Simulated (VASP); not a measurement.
The system is Lu.

```xyz
2
Lattice="3.5031 0.0000 0.0000 -1.7515 3.0338 0.0000 0.0000 0.0000 5.5509" Properties=species:S:1:pos:R:3 pbc="T T T"
Lu    0.0000    2.0225    1.3877
Lu    1.7516    1.0113    4.1632
```

* Program: VASP 6.6.1
* Task: relaxation of cell and atoms
* Functional: PBEsol
* Potentials or basis: VASP PAW PBE potentials, release 64 (Lu)
* Cutoff: 600 eV
* k mesh: 8 × 8 × 5
* Occupations: fermi-dirac, width 0.05 eV
* Spin: no spin polarisation

At the start: pressure -2.8 GPa; volume 29.50 Å³/atom.

**Question.** Where does the relaxation end?

**Answer.** Over 6 steps the energy falls by 17.8 meV/atom and the volume is 27.64 Å³/atom (-6.3 %); space group P6_3/mmc (No. 194, to 0.1 Å) before and after.

The path:
```csv
step,energy change (eV),largest force (eV/Å),pressure (GPa),volume (Å³)
1,0.0000,0.0000,-2.83,58.99
2,-0.0335,0.0000,0.71,54.66
3,-0.0347,0.0000,0.03,55.33
4,-0.0347,0.0000,0.09,55.26
5,-0.0354,0.0000,0.09,55.28
6,-0.0355,0.0000,0.07,55.29
```

Final structure:
```cif
data_structure
_symmetry_space_group_name_H-M 'P 1'
_symmetry_Int_Tables_number 1
_cell_length_a 3.4480
_cell_length_b 3.4480
_cell_length_c 5.3700
_cell_angle_alpha 90.000
_cell_angle_beta 90.000
_cell_angle_gamma 120.000
_cell_volume 55.29
loop_
_atom_site_label
_atom_site_type_symbol
_atom_site_fract_x
_atom_site_fract_y
_atom_site_fract_z
_atom_site_occupancy
Lu1 Lu 0.33333 0.66667 0.25000 1
Lu2 Lu 0.66667 0.33333 0.75000 1
```

Caveat: the PAW data sets were made with another functional, which shifts forces and pressure a little.

Run time: the PBEsol cell relaxation behind this (2 atoms in its input) took 5.1 min of wall time on one MPI rank of Intel Xeon Platinum 8259CL (Skylake/Cascade Lake). The command was `mpirun -np 1 vasp_std > vasp.out`. The host was shared with other jobs, which can slow a run.
